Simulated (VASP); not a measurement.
Wanted: the native input for a VASP 6.6.1 run.

```
Task                   : single point
Functional             : r2SCAN
Potentials or basis    : VASP PAW PBE potentials, release 64 (C)
Cutoff                 : 520 eV
k mesh                 : 12 × 12 × 2
Occupations            : gaussian, width 0.05 eV
Spin                   : no spin polarisation
Dipole correction      : no
Further INCAR settings : ALGO = Normal; EDIFF = 1e-06; NBANDS = 36
```

Crystal: C.

```
C
1.0
     2.53824    0.05963   -0.05273
    -1.21748    2.09124   -0.04568
    -0.26008   -0.41031   12.81327
C
12
Direct
  0.09041 0.14789 0.17904
  0.27012 0.43577 0.67668
  0.90226 0.75764 0.31497
  0.17244 0.26183 0.80988
  0.06770 0.59944 0.56458
  0.85938 0.28794 0.99464
  0.43803 0.76040 0.96437
  0.58180 0.10680 0.44781
  0.50314 0.91901 0.67652
  0.55892 0.04754 0.13810
  0.95172 0.37732 0.87641
  0.60409 0.29841 0.35699
```

This cell differs from its parent crystal: atoms moved at random and the cell strained at random.

The input as run:

POSCAR

```
C
1.0
    2.5382439593      0.0596304689     -0.0527307410
   -1.2174804787      2.0912440095     -0.0456779159
   -0.2600823837     -0.4103079643     12.8132737975
C
12
Direct
    0.0904054801      0.1478914715      0.1790401502
    0.2701187457      0.4357679128      0.6766779048
   -0.0977374290     -0.2423574919      0.3149719031
    0.1724364344      0.2618325364      0.8098831578
    0.0677010412      0.5994419268      0.5645758987
    0.8593801272      0.2879393004     -0.0053582281
    0.4380341216      0.7604006965      0.9643744949
    0.5817954320      0.1068009226      0.4478083039
    0.5031411650      0.9190123543      0.6765245347
    0.5589167093      0.0475401060      0.1381038267
   -0.0482830140      0.3773225350      0.8764062663
    0.6040911864      0.2984077297      0.3569917868
```

INCAR.step1

```
SYSTEM = C
ALGO = Normal
EDIFF = 1E-4
ENCUT = 520
GGA = PE
ISMEAR = 0
LASPH = .TRUE.
LCHARG = .FALSE.
LREAL = .FALSE.
LWAVE = .TRUE.
NBANDS = 36
NELM = 100
PREC = Accurate
SIGMA = 0.05
```

INCAR.step2

```
SYSTEM = C
ALGO = Normal
EDIFF = 1E-6
ENCUT = 520
ISIF = 2
ISMEAR = 0
ISTART = 1
LASPH = .TRUE.
LCHARG = .FALSE.
LMIXTAU = .TRUE.
LREAL = .FALSE.
LWAVE = .FALSE.
METAGGA = R2SCAN
NBANDS = 36
NELM = 100
PREC = Accurate
SIGMA = 0.05
```

KPOINTS

```
k-points
0
G
  12 12 2
  0 0 0
```

Potentials or basis: VASP PAW PBE potentials, release 64 (C).

Command:

```sh
$ cat potpaw_PBE.64/C/POTCAR > POTCAR
$ cp INCAR.step1 INCAR
$ mpirun -np 1 vasp_std > vasp.out
$ cp INCAR.step2 INCAR
$ mpirun -np 1 vasp_std > vasp.out
```

It gave:

```yaml
Pressure: 130.8 GPa
Largest_force: 47.471 eV/Å
Band_gap_on_the_k_mesh: zero (bands 24 and 25 overlap by 2.50 eV)
```

Caveat: the cell differs from its parent crystal (atoms moved at random and the cell strained at random); atoms lie so close that the PAW spheres overlap strongly, which falsifies energies and pressures; the stress differs along the axes, from 66 to 218 GPa; the PAW data sets were made with another functional, which shifts forces and pressure a little.

It took 18 min on 1 thread of Intel(R) Xeon(R) Platinum 8488C (Sapphire Rapids), with other jobs on the host, peak memory 0.34 GiB.
